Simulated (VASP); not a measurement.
# Ti (P6/mmm) in VASP: further runs

Ti is run at these levels: r2SCAN; tasks: single point.

Everything below comes from runs of VASP 6.6.1. Logs are shortened: lines on timing, memory, paths and dates and some standing lists are left out, and cuts for length are marked.

## Step 1: The cell of the first run

Symmetry: P6/mmm, No. 191, hexagonal system. The conventional cell has a = 4.822 Å, b = 4.822 Å, c = 2.535 Å, α = 90.00°, β = 90.00°, γ = 120.00°. Within 3.3 Å of Ti (site symmetry 6/mmm) lie 14 Ti at 2.53 to 3.06 Å. Within 3.3 Å of Ti (site symmetry -6m2) lie 11 Ti at 2.53 to 3.06 Å.

This isn't the form of Ti at room conditions, which is hcp.

## Step 2: Single point, r2SCAN

File POSCAR:

```
Ti
1.0
    4.8223106528      0.0000000000      0.0000000000
   -2.4111553264      4.1762435303      0.0000000000
    0.0000000000      0.0000000000      2.5345286534
Ti
3
Direct
    0.0000000000      0.0000000000      0.0000000000
    0.3333333333      0.6666666667      0.5000000000
    0.6666666667      0.3333333333      0.5000000000
```

File INCAR.step1:

```
PREC     = Accurate       # precision mode
ENCUT    = 520            # plane-wave cutoff, eV
ISMEAR   = 0              # smearing method
SIGMA    = 0.15           # smearing width, eV
LREAL    = False          # projectors in reciprocal space
LASPH    = True           # aspherical terms in the spheres
NELM     = 100            # most SCF steps
NBANDS   = 25             # bands
GGA      = PE             # functional
ALGO     = Normal         # electronic algorithm
EDIFF    = 1E-4           # SCF threshold, eV
LWAVE    = True           # write WAVECAR
LCHARG   = False          # write CHGCAR
```

File INCAR.step2:

```
PREC     = Accurate       # precision mode
ENCUT    = 520            # plane-wave cutoff, eV
EDIFF    = 1E-6           # SCF threshold, eV
ISMEAR   = 0              # smearing method
SIGMA    = 0.15           # smearing width, eV
LREAL    = False          # projectors in reciprocal space
LASPH    = True           # aspherical terms in the spheres
NELM     = 100            # most SCF steps
ALGO     = Normal         # electronic algorithm
ISIF     = 2              # what is computed and relaxed
LWAVE    = False          # write WAVECAR
LCHARG   = False          # write CHGCAR
METAGGA  = R2SCAN         # meta-GGA
LMIXTAU  = True         
NBANDS   = 25             # bands
ISTART   = 1
```

File KPOINTS:

```
regular mesh
0
Gamma
  12 12 18
```

Potentials or basis: VASP PAW PBE potentials, release 64 (Ti_sv).

Command:

```sh
> cat potpaw_PBE.64/Ti_sv/POTCAR > POTCAR
> cp INCAR.step1 INCAR
> mpirun -np 1 vasp_std > vasp.out
> cp INCAR.step2 INCAR
> mpirun -np 1 vasp_std > vasp.out
```

OUTCAR:

```text
PREC = Accurate
   ENCUT = 520
   EDIFF = 1E-6
   ISMEAR = 0
   LREAL = False
   LASPH = True
   NELM = 100
   ISIF = 2
   METAGGA = R2SCAN
   ISTART = 1

 ion  position               nearest neighbor table
   1  0.000  0.000  0.000-
   2  0.333  0.667  0.500-   3 2.78   3 2.78   3 2.78
   3  0.667  0.333  0.500-   2 2.78   2 2.78   2 2.78

  LATTYP: Found a hexagonal cell.
 ALAT       =     4.8223106528
 C/A-ratio  =     0.5255838613

  Lattice vectors:

 A1 = (   4.8223106528,   0.0000000000,   0.0000000000)
 A2 = (  -2.4111553264,   4.1762435303,   0.0000000000)
 A3 = (   0.0000000000,   0.0000000000,   2.5345286534)

Analysis of symmetry for initial positions (statically):
=====================================================================
 Subroutine PRICEL returns:
 Original cell was already a primitive cell.

 Routine SETGRP: Setting up the symmetry group for a
 hexagonal supercell.

 Subroutine GETGRP returns: Found 24 space group operations
 (whereof 24 operations were pure point group operations)
 out of a pool of 24 trial point group operations.

The static configuration has the point symmetry D_6h.

Analysis of symmetry for dynamics (positions and initial velocities):
=====================================================================
 Subroutine PRICEL returns:
 Original cell was already a primitive cell.

 Routine SETGRP: Setting up the symmetry group for a
 hexagonal supercell.

 Subroutine GETGRP returns: Found 24 space group operations
 (whereof 24 operations were pure point group operations)
 out of a pool of 24 trial point group operations.

The dynamic configuration has the point symmetry D_6h.

 Subroutine INISYM returns: Found 24 space group operations
 (whereof 24 operations are pure point group operations),
 and found     1 'primitive' translations

----------------------------------------------------------------------------------------

                                     Primitive cell

  volume of cell :      51.0432

  direct lattice vectors                    reciprocal lattice vectors
     4.822310653  0.000000000  0.000000000     0.207369469  0.119724819  0.000000000
    -2.411155326  4.176243530  0.000000000     0.000000000  0.239449638  0.000000000
     0.000000000  0.000000000  2.534528653     0.000000000  0.000000000  0.394550679

  length of vectors
[... 81 lines left out ...]
   LASPH  =      T    aspherical Exc in radial PAW
   ENCUT  =  520.0 eV  38.22 Ry    6.18 a.u.   8.97  8.97  4.71*2*pi/ulx,y,z
   NELM   =    100;   NELMIN=  2; NELMDL=  0     # of ELM steps
   EDIFF  = 0.1E-05   stopping-criterion for ELM
   LREAL  =      F    real-space projection
   EDIFFG = 0.1E-04   stopping-criterion for IOM
   NSW    =      0    number of steps for IOM
   IBRION =     -1    ionic relax: 0-MD 1-quasi-New 2-CG
   NFREE  =      0    steps in history (QN), initial steepest desc. (CG)
   ISIF   =      2    stress and relaxation
   ISYM   =      2    0-nonsym 1-usesym 2-fastsym
   POTIM  = 0.5000    time-step for ionic-motion
   TEBEG  =    0.0;   TEEND  =   0.0 temperature during run
   PSTRESS=    0.0 pullay stress
   NELECT =      36.0000    total number of electrons
   NUPDOWN=      -1.0000    fix difference up-down
   EMIN   =  10.00;   EMAX   =-10.00  energy-range for DOS
   EFERMI =   0.00;   METHOD = LEGACY
   ISMEAR =     0;   SIGMA  =   0.15  broadening in eV -4-tet -1-fermi 0-gaus
   EFERMI_NEDOS =   21; number of points for ismear=-14 and -15
   IALGO  =     38    algorithm
   IMIX   =      4    mixing-type and parameters
     AMIX     =   0.40;   BMIX     =  1.00
     AMIX_MAG =   1.60;   BMIX_MAG =  1.00
  volume/ion in A,a.u.               =      17.01       114.82
  Fermi-wavevector in a.u.,A,eV,Ry     =   1.457235  2.753775 28.892432  2.123534
  Thomas-Fermi vector in A             =   2.574060
   LORBIT       =      0    0 simple, 1 ext, 2 COOP (PROOUT), +10 PAW based schemes
   METAGGA = R2SCAN    functional components
   LHFCALC =     F    Hartree Fock is set to
   AEXX    =    0.0000 exact exchange contribution
   IVDW    =     0    specifies the selected vdW correction
   LEPSILON=     F    determine dielectric tensor
   LRPA    =     F    only Hartree local field effects (RPA)
 non-spin polarized calculation
 Gauss-broadening in eV      SIGMA  =   0.15
  energy-cutoff  :      520.00
  volume of cell :       51.04
 maximum number of plane-waves:      1390
 NGX is ok and might be reduce to    36

 number of electron      36.0000006 magnetization

 Free energy of the ion-electron system (eV)
  ---------------------------------------------------
  ext. energy  EPLUGINS =         0.00000000
  ---------------------------------------------------
  free energy    TOTEN  =       -38.51888759 eV

  energy without entropy =      -38.46238059  energy(sigma->0) =      -38.49063409

 E-fermi :   8.3425     XC(G=0): -12.4883

 val. band max:        8.3421433933   @ k =   0.3333   0.1667   0.3889
 cond. band min:       8.3454916499   @ k =   0.2500   0.0000   0.0556
 fundamental gap:      0.0033482567
 Fermi energy:         8.3425133111

 k-point     1 :       0.0000    0.0000    0.0000
  band No.  band energies     occupation
      1     -50.6078      2.00000
      2     -50.5072      2.00000
      3     -50.4462      2.00000
      4     -25.8810      2.00000
      5     -25.8810      2.00000
      6     -25.8485      2.00000
[... 661 lines left out ...]
     24      11.3092      0.00000
     25      11.9587      0.00000

 [... further k-points ...]

------------------------ aborting loop because EDIFF is reached ----------------------------------------

  FORCE on cell =-STRESS in cart. coord.  units (eV):
  Direction    XX          YY          ZZ          XY          YZ          ZX
  --------------------------------------------------------------------------------------
  -------------------------------------------------------------------------------------
  Total       -0.1100478     -0.1100478      1.5075088      0.0000000      0.0000000      0.0000000
  in kB       -3.4542506     -3.4542506     47.3186376      0.0000000      0.0000000      0.0000000
  external PRESSURE =      13.4700455 kB  Pullay stress =       0.0000000 kB

 VOLUME and BASIS-vectors are now :
 -----------------------------------------------------------------------------
  energy-cutoff  :      520.00
  volume of cell :       51.04
      direct lattice vectors                 reciprocal lattice vectors
     4.822310653  0.000000000  0.000000000     0.207369469  0.119724819  0.000000000
    -2.411155326  4.176243530  0.000000000     0.000000000  0.239449638  0.000000000
     0.000000000  0.000000000  2.534528653     0.000000000  0.000000000  0.394550679

 POSITION                                       TOTAL-FORCE (eV/Angst)
 -----------------------------------------------------------------------------------
      0.00000      0.00000      0.00000         0.000000      0.000000     -0.000000
     -0.00000      2.78416      1.26726         0.000000     -0.000000      0.000000
      2.41116      1.39208      1.26726        -0.000000      0.000000     -0.000000
 -----------------------------------------------------------------------------------
    total drift:                                0.000000      0.000000     -0.000000

  FREE ENERGIE OF THE ION-ELECTRON SYSTEM (eV)
  ---------------------------------------------------
  free  energy   TOTEN  =       -38.5188875888 eV

  energy  without entropy=      -38.4623805880  energy(sigma->0) =      -38.49063409
```

Run time: 13 min. Hardware: 1 thread of Intel Xeon Platinum 8375C at 2.90GHz (Ice Lake), shared host; peak memory 0.3 GiB.

What came out:

| Property | Result |
| --- | --- |
| Free energy | -38.5189 eV |
| Pressure | 1.3 GPa |
| Band gap on the k mesh | zero (bands 18 and 19 overlap by 1.11 eV) |

Caveat: the stress differs along the axes, from -0 to 5 GPa; the PAW data sets were made with another functional, which shifts forces and pressure a little.

## Step 3: Single point, r2SCAN

File POSCAR:

```
Ti
1.0
    4.2986730110      0.0000000000      0.0000000000
   -2.1493365055      3.7227600301      0.0000000000
    0.0000000000      0.0000000000      3.1896185783
Ti
3
Direct
    0.0000000000      0.0000000000      0.0000000000
    0.3333333333      0.6666666667      0.5000000000
    0.6666666667      0.3333333333      0.5000000000
```

File INCAR.step1:

```
SYSTEM = Ti
PREC     = Accurate       ! precision mode
ENCUT    = 520            ! plane-wave cutoff, eV
ISMEAR   = 0              ! smearing method
SIGMA    = 0.15           ! smearing width, eV
LREAL    = .FALSE.        ! projectors in reciprocal space
LASPH    = .TRUE.         ! aspherical terms in the spheres
NELM     = 60             ! most SCF steps
NBANDS   = 25             ! bands
GGA      = PE             ! functional
ALGO     = Normal         ! electronic algorithm
EDIFF    = 1E-4           ! SCF threshold, eV
LWAVE    = .TRUE.         ! write WAVECAR
LCHARG   = .FALSE.        ! write CHGCAR
```

File INCAR.step2:

```
SYSTEM = Ti
PREC     = Accurate       ! precision mode
ENCUT    = 520            ! plane-wave cutoff, eV
EDIFF    = 1E-7           ! SCF threshold, eV
ISMEAR   = 0              ! smearing method
SIGMA    = 0.15           ! smearing width, eV
LREAL    = .FALSE.        ! projectors in reciprocal space
LASPH    = .TRUE.         ! aspherical terms in the spheres
NELM     = 60             ! most SCF steps
ALGO     = Normal         ! electronic algorithm
ISIF     = 2              ! what is computed and relaxed
LWAVE    = .FALSE.        ! write WAVECAR
LCHARG   = .FALSE.        ! write CHGCAR
METAGGA  = R2SCAN         ! meta-GGA
LMIXTAU  = .TRUE.       
NBANDS   = 25             ! bands
ISTART   = 1
```

File KPOINTS:

```
regular mesh
0
G
  12 12 18
  0 0 0
```

Potentials or basis: VASP PAW PBE potentials, release 64 (Ti_sv).

Command:

```sh
> cat potpaw_PBE.64/Ti_sv/POTCAR > POTCAR
> cp INCAR.step1 INCAR
> mpirun -np 1 vasp_std > vasp.out
> cp INCAR.step2 INCAR
> mpirun -np 1 vasp_std > vasp.out
```

OUTCAR:

```text
SYSTEM = Ti
   PREC = Accurate
   ENCUT = 520
   EDIFF = 1E-7
   ISMEAR = 0
   LREAL = .FALSE.
   LASPH = .TRUE.
   NELM = 60
   ISIF = 2
   METAGGA = R2SCAN
   ISTART = 1

 ion  position               nearest neighbor table
   1  0.000  0.000  0.000-
   2  0.333  0.667  0.500-   3 2.48   3 2.48   3 2.48
   3  0.667  0.333  0.500-   2 2.48   2 2.48   2 2.48

  LATTYP: Found a hexagonal cell.
 ALAT       =     4.2986730110
 C/A-ratio  =     0.7420007454

  Lattice vectors:

 A1 = (   4.2986730110,   0.0000000000,   0.0000000000)
 A2 = (  -2.1493365055,   3.7227600301,   0.0000000000)
 A3 = (   0.0000000000,   0.0000000000,   3.1896185783)

Analysis of symmetry for initial positions (statically):
=====================================================================
 Subroutine PRICEL returns:
 Original cell was already a primitive cell.

 Routine SETGRP: Setting up the symmetry group for a
 hexagonal supercell.

 Subroutine GETGRP returns: Found 24 space group operations
 (whereof 24 operations were pure point group operations)
 out of a pool of 24 trial point group operations.

The static configuration has the point symmetry D_6h.

Analysis of symmetry for dynamics (positions and initial velocities):
=====================================================================
 Subroutine PRICEL returns:
 Original cell was already a primitive cell.

 Routine SETGRP: Setting up the symmetry group for a
 hexagonal supercell.

 Subroutine GETGRP returns: Found 24 space group operations
 (whereof 24 operations were pure point group operations)
 out of a pool of 24 trial point group operations.

The dynamic configuration has the point symmetry D_6h.

 Subroutine INISYM returns: Found 24 space group operations
 (whereof 24 operations are pure point group operations),
 and found     1 'primitive' translations

[... 113 lines left out ...]
   IALGO  =     38    algorithm
   IMIX   =      4    mixing-type and parameters
     AMIX     =   0.40;   BMIX     =  1.00
     AMIX_MAG =   1.60;   BMIX_MAG =  1.00
  volume/ion in A,a.u.               =      17.01       114.82
  Fermi-wavevector in a.u.,A,eV,Ry     =   1.457235  2.753775 28.892432  2.123534
  Thomas-Fermi vector in A             =   2.574060
   LORBIT       =      0    0 simple, 1 ext, 2 COOP (PROOUT), +10 PAW based schemes
   METAGGA = R2SCAN    functional components
   LHFCALC =     F    Hartree Fock is set to
   AEXX    =    0.0000 exact exchange contribution
   IVDW    =     0    specifies the selected vdW correction
   LEPSILON=     F    determine dielectric tensor
   LRPA    =     F    only Hartree local field effects (RPA)
 non-spin polarized calculation
 Gauss-broadening in eV      SIGMA  =   0.15
  energy-cutoff  :      520.00
  volume of cell :       51.04
 maximum number of plane-waves:      1392
 NGX is ok and might be reduce to    32

 number of electron      35.9999993 magnetization

 Free energy of the ion-electron system (eV)
  ---------------------------------------------------
  ext. energy  EPLUGINS =         0.00000000
  ---------------------------------------------------
  free energy    TOTEN  =       -38.32967199 eV

  energy without entropy =      -38.29077454  energy(sigma->0) =      -38.31022326

 E-fermi :   8.5359     XC(G=0): -12.4743

 val. band max:        8.5226463066   @ k =   0.3333   0.3333   0.1111
 cond. band min:       8.5396055594   @ k =   0.1667   0.0000   0.0556
 fundamental gap:      0.0169592529
 Fermi energy:         8.5358735334

 k-point     1 :       0.0000    0.0000    0.0000
  band No.  band energies     occupation
      1     -50.7857      2.00000
      2     -50.4464      2.00000
      3     -50.1166      2.00000
      4     -26.0600      2.00000
      5     -26.0599      2.00000
      6     -26.0547      2.00000
[... 661 lines left out ...]
     24      10.7040      0.00000
     25      11.2066      0.00000

 [... further k-points ...]

------------------------ aborting loop because EDIFF is reached ----------------------------------------

  FORCE on cell =-STRESS in cart. coord.  units (eV):
  Direction    XX          YY          ZZ          XY          YZ          ZX
  --------------------------------------------------------------------------------------
  -------------------------------------------------------------------------------------
  Total        2.6403026      2.6403026     -4.8431662      0.0000000      0.0000000      0.0000000
  in kB       82.8754830     82.8754830   -152.0203590      0.0000000      0.0000000      0.0000000
  external PRESSURE =       4.5768690 kB  Pullay stress =       0.0000000 kB

 VOLUME and BASIS-vectors are now :
 -----------------------------------------------------------------------------
  energy-cutoff  :      520.00
  volume of cell :       51.04
      direct lattice vectors                 reciprocal lattice vectors
     4.298673011  0.000000000  0.000000000     0.232629930  0.134308952  0.000000000
    -2.149336505  3.722760030  0.000000000     0.000000000  0.268617905  0.000000000
     0.000000000  0.000000000  3.189618578     0.000000000  0.000000000  0.313517110

 POSITION                                       TOTAL-FORCE (eV/Angst)
 -----------------------------------------------------------------------------------
      0.00000      0.00000      0.00000        -0.000000      0.000000      0.000000
     -0.00000      2.48184      1.59481         0.000000      0.000000     -0.000000
      2.14934      1.24092      1.59481        -0.000000     -0.000000      0.000000
 -----------------------------------------------------------------------------------
    total drift:                               -0.000000      0.000000      0.000000

  FREE ENERGIE OF THE ION-ELECTRON SYSTEM (eV)
  ---------------------------------------------------
  free  energy   TOTEN  =       -38.3296719880 eV

  energy  without entropy=      -38.2907745376  energy(sigma->0) =      -38.31022326
```

OSZICAR.step1:

```text
N       E                     dE             d eps       ncg     rms          rms(c)
DAV:   1     0.435748703113E+03    0.43575E+03   -0.18712E+04  9500   0.180E+03
DAV:   2     0.236747790647E+02   -0.41207E+03   -0.40524E+03  9633   0.518E+02
DAV:   3    -0.220285047485E+02   -0.45703E+02   -0.44482E+02 17408   0.148E+02
DAV:   4    -0.256570187862E+02   -0.36285E+01   -0.36031E+01 13442   0.387E+01
DAV:   5    -0.258089556633E+02   -0.15194E+00   -0.15184E+00 15029   0.686E+00    0.152E+01
DAV:   6    -0.231454440227E+02    0.26635E+01   -0.11915E+01 13930   0.342E+01    0.525E+00
DAV:   7    -0.237157545436E+02   -0.57031E+00   -0.10225E+01 14205   0.209E+01    0.697E+00
DAV:   8    -0.229751947385E+02    0.74056E+00   -0.32143E+00 14165   0.105E+01    0.222E+00
DAV:   9    -0.230304872201E+02   -0.55292E-01   -0.52549E-01 14139   0.685E+00    0.160E+00
DAV:  10    -0.230054462581E+02    0.25041E-01   -0.20083E-01 14133   0.374E+00    0.173E-01
DAV:  11    -0.230067566452E+02   -0.13104E-02   -0.11262E-02 13800   0.107E+00    0.262E-01
DAV:  12    -0.230059012252E+02    0.85542E-03   -0.44209E-03 13973   0.691E-01    0.225E-02
DAV:  13    -0.230059081178E+02   -0.68926E-05   -0.15972E-04  8959   0.119E-01
   1 F= -.23005908E+02 E0= -.22983915E+02  d E =-.439854E-01
```

It took 8.7 min on 1 thread of Intel Xeon Platinum 8375C at 2.90GHz (Ice Lake), shared host; peak memory 0.3 GiB.

What came out:

* Free energy: -38.3297 eV
* Pressure: 0.5 GPa
* Band gap on the k mesh: zero (bands 18 and 19 overlap by 0.42 eV)

Levels at points of the mesh, in eV from the Fermi level:
| k point | band 15 | band 16 | band 17 | band 18 | band 19 | band 20 | band 21 | band 22 |
| --- | --- | --- | --- | --- | --- | --- | --- | --- |
| (0.00, 0.00, 0.00) | -0.49 | -0.49 | -0.44 | -0.44 | 1.02 | 1.02 | 1.12 | 1.12 |
| (0.50, 0.00, 0.00) | -2.68 | -0.47 | -0.23 | -0.04 | 0.09 | 0.57 | 0.99 | 1.14 |
| (0.00, 0.00, 0.50) | -2.14 | -2.14 | -1.79 | -1.79 | 1.28 | 1.28 | 1.79 | 1.79 |
| (0.50, 0.00, 0.50) | -1.60 | -1.58 | -1.28 | -1.07 | 0.67 | 0.70 | 0.75 | 1.09 |

Caveat: the stress differs along the axes, from -15 to 8 GPa; the PAW data sets were made with another functional, which shifts forces and pressure a little.
